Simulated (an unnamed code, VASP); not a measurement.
NaLiCl2: VASP beside the unnamed code

```
Li Na Cl
1.0
     1.87249    1.08108    6.18453
    -1.87249    1.08108    6.18453
     0.00000   -2.16216    6.18453
Li Na Cl
1 1 2
Direct
  0.00000 0.00000 0.00000
  0.50000 0.50000 0.50000
  0.25669 0.25669 0.25669
  0.74331 0.74331 0.74331
```

Alike in both runs: task single point; functional r2SCAN; k mesh 6 × 6 × 6; no spin polarisation.

|  | VASP | unnamed code |
| --- | --- | --- |
| version | VASP 6.6.1 | unnamed code |
| potentials or method | VASP PAW PBE potentials, release 64 (Li_sv, Na_sv, Cl) | plane waves, PAW |
| plane-wave cutoff (eV) | 1250 | 500 |
| occupations | gaussian, width 0.01 eV | fixed |
| valence electrons in the cell | 26 | 26 |

VASP gave:

| Property | Result |
| --- | --- |
| gap on the k mesh at the Fermi level (eV) | 6.61 |
| pressure (GPa) | 0.7 |
| rms of the force components (eV/Å) | 0.019 |

**Question.** What did the unnamed code give for the same quantities?

**Answer.** gap on the k mesh at the Fermi level (eV): 6.58; pressure (GPa): 1.0; rms of the force components (eV/Å): 0.007.

VASP's potentials were made for PBE, not for r2SCAN. Atom by atom the forces differ by 0.012 eV/Å (rms over components).

Run times:

|  | VASP | unnamed code |
| --- | --- | --- |
| wall time | not given | 6.5 s |
| run on | 1 core | 2 threads |
| processor | Intel Xeon Platinum 8488C (Sapphire Rapids) | Arm Neoverse N1 |
| launch command | `mpirun -np 1 vasp_std > vasp.out` | `dft run input.yaml --threads 2 --pin off --max-ram 2764MiB --backend cpu --events-out ev --progress --plain --runs-dir out` |

Each run was timed once on a shared host, so it is rough. A run may also have computed things that aren't shown. The unnamed code was a development build.
